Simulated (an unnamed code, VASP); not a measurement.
## One calculation of Ta, two programs

INCAR

```
SYSTEM = Ta
PREC = Accurate ; ENCUT = 400
EDIFF = 1E-6 ; ISMEAR = -1
SIGMA = 0.05 ; LREAL = .FALSE.
LASPH = .TRUE. ; NELM = 120
ALGO = Normal ; ISIF = 2
LWAVE = .FALSE. ; LCHARG = .TRUE.
LDIPOL = .TRUE. ; IDIPOL = 3
DIPOL = 0.5 0.5 0.500 ; GGA = PE
LELF = .TRUE. ; LVHAR = .TRUE.
LVACPOTAV = .TRUE. ; NBANDS = 42
GGA_COMPAT = .FALSE. ; NELMDL = -8
```

File KPOINTS:

```
Automatic mesh
0
G
  16 16 1
  0 0 0
```

The input POSCAR:

```
Ta
1.0
    2.9016925050      0.0000000000      0.0000000000
   -1.4508462525      2.5129394233      0.0000000000
    0.0000000000      0.0000000000     28.8490000000
Ta
6
Direct
    0.8333333330      0.1666666670      0.2773059274
    0.1666666670      0.8333333330      0.3663835564
    0.8333333330      0.1666666670      0.4554611855
    0.1666666670      0.8333333330      0.5445388145
    0.8333333330      0.1666666670      0.6336164436
    0.1666666670      0.8333333330      0.7226940726
```

Input for the unnamed code:

```yaml
crystal:
  lattice:
    - [2.901692505, 0.0, 0.0]
    - [-1.4508462525, 2.5129394233, 0.0]
    - [0.0, 0.0, 28.849]
  atoms:
    - { symbol: Ta, position: [0.833333333, 0.166666667, 0.2773059274] }
    - { symbol: Ta, position: [0.166666667, 0.833333333, 0.3663835564] }
    - { symbol: Ta, position: [0.833333333, 0.166666667, 0.4554611855] }
    - { symbol: Ta, position: [0.166666667, 0.833333333, 0.5445388145] }
    - { symbol: Ta, position: [0.833333333, 0.166666667, 0.6336164436] }
    - { symbol: Ta, position: [0.166666667, 0.833333333, 0.7226940726] }
kpoints:
  mp_grid: { grid: [16, 16, 1] }
scf:
  occupations: { method: fermi_dirac, width: 0.05 }
hamiltonian:
  xc: pbe
  pseudopotentials: { kind: paw }
output:
  forces: true
  stress: true
  eigenvalues: true
  populations: true
efield:
  axis: 3
  amplitude: 0
  dipole_correction: true
```

Alike in both runs: task single point; functional PBE; k mesh 16 × 16 × 1; occupations fermi-dirac, width 0.05 eV; no spin polarisation.

|  | VASP | unnamed code |
| --- | --- | --- |
| version | VASP 6.6.1 | unnamed code |
| potentials or method | VASP PAW PBE potentials, release 64 (Ta_pv) | PAW with the unnamed code's default frozen-core files, scalar-relativistic |
| plane-wave cutoff (eV) | 400 | 420 |
| valence electrons in the cell | 66 | 78 |

|  | VASP | unnamed code | unnamed code less VASP |
| --- | --- | --- | --- |
| rms of the force components (eV/Å) | 0.121 | 0.120 | -0.0004 |

Atom by atom the forces differ by 0.001 eV/Å (rms over components). The functional is the same, so the differences come from potentials, cutoffs and numerics. VASP's potentials hold 66 valence electrons a cell and the unnamed code's 78, so a difference there can come from the potentials and not from the codes.

Neither program's run includes spin-orbit coupling.

How long it took:

|  | unnamed code | VASP |
| --- | --- | --- |
| wall time | 15 s | not given |
| run on | 2 threads | 1 core |
| processor | Arm Neoverse V2 | Intel Xeon 8259CL |
| launch command | `dft run input.yaml --threads 2 --pin off --max-ram 4096MiB --backend cpu --events-out ev --progress --plain --runs-dir out` | `mpirun -np 1 vasp_std > vasp.out` |

Each run was timed once on a shared host, so it is rough. A run may also have computed things that aren't shown. The unnamed code was a development build. These times show the scale of the cost.
